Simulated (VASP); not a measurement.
# GaSb: single point with PBEsol

Crystal: GaSb.

```
Ga Sb
1.0
     0.00000    3.05565    3.05565
     3.05565    0.00000    3.05565
     3.05565    3.05565    0.00000
Ga Sb
1 1
Direct
  0.00000 0.00000 0.00000
  0.25000 0.25000 0.25000
```

```json
{"Program": "VASP 6.6.1", "Task": "single point", "Functional": "PBEsol", "Potentials or basis": "VASP PAW PBE potentials, release 64 (Ga_d, Sb)", "Cutoff": "500 eV", "k mesh": "18 × 18 × 18", "Occupations": "gaussian, width 0.1 eV", "Spin": "no spin polarisation", "Dipole correction": "no", "Further INCAR settings": "ALGO = Normal; EDIFF = 1e-06; NBANDS = 16"}
```

| Item | Value |
| --- | --- |
| Pressure | 0.1 GPa |
| Band gap on the k mesh | 0.01 eV |

Levels at points of the mesh, in eV from the valence-band top:
```
           k point  band 5  band 6  band 7  band 8  band 9  band 10  band 11  band 12  band 13  band 14
(0.00, 0.00, 0.00)  -14.95  -11.53    0.00    0.00    0.00     0.01     2.76     2.76     2.76     5.63
(0.50, 0.00, 0.00)  -14.95   -9.89   -6.41   -1.16   -1.16     0.35     3.72     3.72     6.32     9.27
(0.50, 0.50, 0.00)  -14.95   -9.05   -6.85   -2.60   -2.60     0.84     1.15     8.69     8.69    10.00
```

Wall time 110 s on 1 thread of Intel Xeon 8481C (shared host), peak memory 0.31 GiB.

Caveat: the smearing spreads over this small gap; semilocal functionals underestimate gaps, and a narrow one can read as zero; the PAW data sets were made with another functional, which shifts forces and pressure a little; spin-orbit coupling is left out, which moves the levels of the heavy elements. A k mesh can miss the band edges.
